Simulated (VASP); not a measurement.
# Pt (R-3m) in VASP: notebook, part 2 of 2

VASP 6.6.1. The steps go on from the part before.

## 3. Electric field gradients, PBE (equal xy, yz and zx shear strains of +3 %)

The input, INCAR:

```
  PREC = Accurate
  ENCUT = 520
  EDIFF = 1E-8
  ISMEAR = -1
  SIGMA = 0.08
  LREAL = F
  LASPH = T
  NELM = 80
  ALGO = Normal
  ISIF = 2
  LWAVE = F
  LCHARG = F
  GGA = PE
  LEFG = T
  NBANDS = 11
```

The input, KPOINTS:

```
Automatic mesh
0
Gamma
  12 12 12
```

The input, POSCAR:

```
Pt
1.0
    2.6249474257      0.0393742114      0.0393742114
    0.0393742114      2.6249474257      0.0393742114
    0.0393742114      0.0393742114      2.6249474257
Pt
1
Direct
    0.0000000000      0.0000000000      0.0000000000
```

Potentials or basis: VASP PAW PBE potentials, release 64 (Pt).

Launch:

```
$ cat potpaw_PBE.64/Pt/POTCAR > POTCAR
$ mpirun -np 1 vasp_std > vasp.out
```

OUTCAR:

```text
PREC = Accurate
   ENCUT = 520
   EDIFF = 1E-8
   ISMEAR = -1
   LREAL = F
   LASPH = T
   NELM = 80
   ISIF = 2
   GGA = PE

 ion  position               nearest neighbor table
   1  0.000  0.000  0.000-

  LATTYP: Found a trigonal (rhomboedric) cell.
 ALAT       =     2.6255379724
 COS(alpha) =     0.0302114049

  Lattice vectors:

 A1 = (   2.6249474257,   0.0393742114,   0.0393742114)
 A2 = (   0.0393742114,   2.6249474257,   0.0393742114)
 A3 = (   0.0393742114,   0.0393742114,   2.6249474257)

Analysis of symmetry for initial positions (statically):
=====================================================================
 Subroutine PRICEL returns:
 Original cell was already a primitive cell.

 Routine SETGRP: Setting up the symmetry group for a
 trigonal (rhombohedral) supercell.

 Subroutine GETGRP returns: Found 12 space group operations
 (whereof 12 operations were pure point group operations)
 out of a pool of 12 trial point group operations.

The static configuration has the point symmetry D_3d.

Analysis of symmetry for dynamics (positions and initial velocities):
=====================================================================
 Subroutine PRICEL returns:
 Original cell was already a primitive cell.

 Routine SETGRP: Setting up the symmetry group for a
 trigonal (rhombohedral) supercell.

 Subroutine GETGRP returns: Found 12 space group operations
 (whereof 12 operations were pure point group operations)
 out of a pool of 12 trial point group operations.

The dynamic configuration has the point symmetry D_3d.
[... 149 lines left out ...]
 Fermi energy:         8.1320979211

 k-point     1 :       0.0000    0.0000    0.0000
  band No.  band energies     occupation
      1      -0.1842      2.00000
      2       2.5933      2.00000
      3       2.5933      2.00000
      4       8.4391      0.04218
      5       8.4391      0.04218
      6       8.4875      0.02327
      7      23.1257      0.00000
      8      23.4885      0.00000
      9      23.4885      0.00000
     10      29.0904      0.00000
     11      31.7763      0.00000
[... 309 lines left out ...]
 k-point    24 :      -0.4167    0.1667   -0.0000
  band No.  band energies     occupation
      1       2.8018      2.00000
      2       3.8679      2.00000
      3       4.9257      2.00000
      4       6.5682      2.00000
      5       8.0911      1.25076
      6       8.5100      0.01761
      7      13.7752      0.00000
      8      23.6271      0.00000
      9      26.0625      0.00000
     10      28.5109      0.00000
     11      30.3867      0.00000

 [... further k-points ...]
[... 5 lines left out ...]
  --------------------------------------------------------------------------------------
  -------------------------------------------------------------------------------------
  Total       -0.0535497     -0.0535497     -0.0535497     -0.0204501     -0.0204501     -0.0204501
  in kB       -4.7467447     -4.7467447     -4.7467447     -1.8127338     -1.8127338     -1.8127338
  external PRESSURE =      -4.7467447 kB  Pullay stress =       0.0000000 kB

 VOLUME and BASIS-vectors are now :
 -----------------------------------------------------------------------------
  energy-cutoff  :      520.00
  volume of cell :       18.07
      direct lattice vectors                 reciprocal lattice vectors
     2.624947426  0.039374211  0.039374211     0.381128984 -0.005632448 -0.005632448
     0.039374211  2.624947426  0.039374211    -0.005632448  0.381128984 -0.005632448
     0.039374211  0.039374211  2.624947426    -0.005632448 -0.005632448  0.381128984

 POSITION                                       TOTAL-FORCE (eV/Angst)
 -----------------------------------------------------------------------------------
      0.00000      0.00000      0.00000         0.000000      0.000000     -0.000000
 -----------------------------------------------------------------------------------
    total drift:                               -0.000000      0.000000      0.000000

  FREE ENERGIE OF THE ION-ELECTRON SYSTEM (eV)
  ---------------------------------------------------
  free  energy   TOTEN  =        -5.6647969987 eV

  energy  without entropy=       -5.6367616248  energy(sigma->0) =       -5.65077931

 Electric field gradients (V/A^2)
---------------------------------------------------------------------
 ion       V_xx      V_yy      V_zz      V_xy      V_xz      V_yz
---------------------------------------------------------------------
   1       0.000     0.000    -0.000   -13.645   -13.645   -13.645
---------------------------------------------------------------------

 Electric field gradients after diagonalization (V/A^2)
 (convention: |V_zz| > |V_xx| > |V_yy|)
----------------------------------------------------------------------
 ion       V_xx      V_yy      V_zz     asymmetry (V_yy - V_xx)/ V_zz
----------------------------------------------------------------------
   1      13.645    13.645   -27.291       0.000
----------------------------------------------------------------------

           NMR quadrupolar parameters

 Cq : quadrupolar parameter    Cq=e*Q*V_zz/h
 eta: asymmetry parameters     (V_yy - V_xx)/ V_zz
 Q  : nuclear electric quadrupole moment in mb (millibarn)
----------------------------------------------------------------------
 ion       Cq(MHz)       eta       Q (mb)
----------------------------------------------------------------------
   1      -0.066       0.000       1.000
----------------------------------------------------------------------
```

stdout:

```text
POSCAR found type information on POSCAR Pt
 POSCAR found :  1 types and       1 ions
 scaLAPACK will be used
 LDA part: xc-table for (Slater+PW92), standard interpolation
 POSCAR, INCAR and KPOINTS ok, starting setup
 FFT: planning ... GRIDC
 FFT: planning ... GRID_SOFT
 FFT: planning ... GRID
 WAVECAR not read
 entering main loop
ion   1
```

Run time: 24 s. Hardware: 1 thread of Intel Xeon Platinum 8259CL at 2.50GHz (Skylake/Cascade Lake), shared host; peak memory 0.15 GiB.

Results:

| Property | Result |
| --- | --- |
| Free energy | -5.6648 eV |
| Pressure | -0.5 GPa |
| Band gap on the k mesh | zero (band 5 reaches 10.21 eV, above the bottom of band 6 at 7.08 eV) |

Levels at points of the mesh, in eV from the Fermi level:
```csv
k point,band 3,band 4,band 5,band 6,band 7,band 8
"(0.00, 0.00, 0.00)",-5.54,0.31,0.31,0.36,14.99,15.36
"(0.50, 0.00, 0.00)",-1.80,-1.74,-0.41,0.53,4.47,16.55
"(0.50, 0.50, 0.00)",-1.43,-1.34,1.94,4.22,4.86,9.46
"(0.50, 0.50, 0.50)",-4.63,2.08,2.08,9.11,10.29,10.40
```

Electric field gradients, principal values (V/Å²):
```csv
atom,least,middle,greatest (by size)
1 Pt,13.645,13.645,-27.291
```

Caveat: the cell differs from its parent crystal (equal xy, yz and zx shear strains of +3 %); without QUAD_EFG the Cq values of the log hold for a quadrupole moment of 1 mb, not for the nuclei; spin-orbit coupling is left out, which moves the levels of the heavy elements.
